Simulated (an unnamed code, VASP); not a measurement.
## One calculation of H4CO, two programs

```
CELL_PARAMETERS angstrom
14.00000 0.00000 0.00000
0.00000 14.50000 0.00000
0.00000 0.00000 15.00000
ATOMIC_POSITIONS crystal
C 0.45919 0.48578 0.48111
O 0.55150 0.45618 0.45267
H 0.44886 0.47720 0.55354
H 0.40712 0.44207 0.44653
H 0.44478 0.55823 0.46319
H 0.59871 0.49401 0.48257
```

Alike in both runs: functional PBE; k mesh 1 × 1 × 1; occupations gaussian, width 0.005 eV; no spin polarisation.

The unnamed code relaxed the structure, and its values are those at the end. VASP's run is a single point on that final structure, the one shown.

|  | VASP | unnamed code |
| --- | --- | --- |
| version | VASP 6.6.1 | unnamed code |
| potentials or method | VASP PAW PBE potentials, release 64 (C, O, H) | scalar-relativistic, plane waves, PAW |
| plane-wave cutoff (eV) | 520 | 420 |
| valence electrons in the cell | 14 | 14 |

|  | VASP | unnamed code | unnamed code less VASP |
| --- | --- | --- | --- |
| gap on the k mesh at the Fermi level (eV) | 5.58 | 5.59 | +0.007 |
| rms of the force components (eV/Å) | 0.051 | 0.000 | -0.0501 |

Cost of the runs:

|  | unnamed code | VASP |
| --- | --- | --- |
| wall time | 13 s | not given |
| run on | 4 threads | 1 core |
| processor | Intel Xeon 6975P-C (Granite Rapids) | Intel Xeon Platinum 8259CL (Skylake/Cascade Lake) |
| launch command | `dft run input.yaml --threads 4 --pin off --max-ram 11264MiB --backend cpu --events-out ev --progress --plain --runs-dir out` | `mpirun -np 1 vasp_gam > vasp.out` |

Each time is that of a single run on a host shared with other jobs, which can slow it. The unnamed code's time covers its whole relaxation, of 6 steps. The unnamed code was a development build. These times show the scale of the cost.
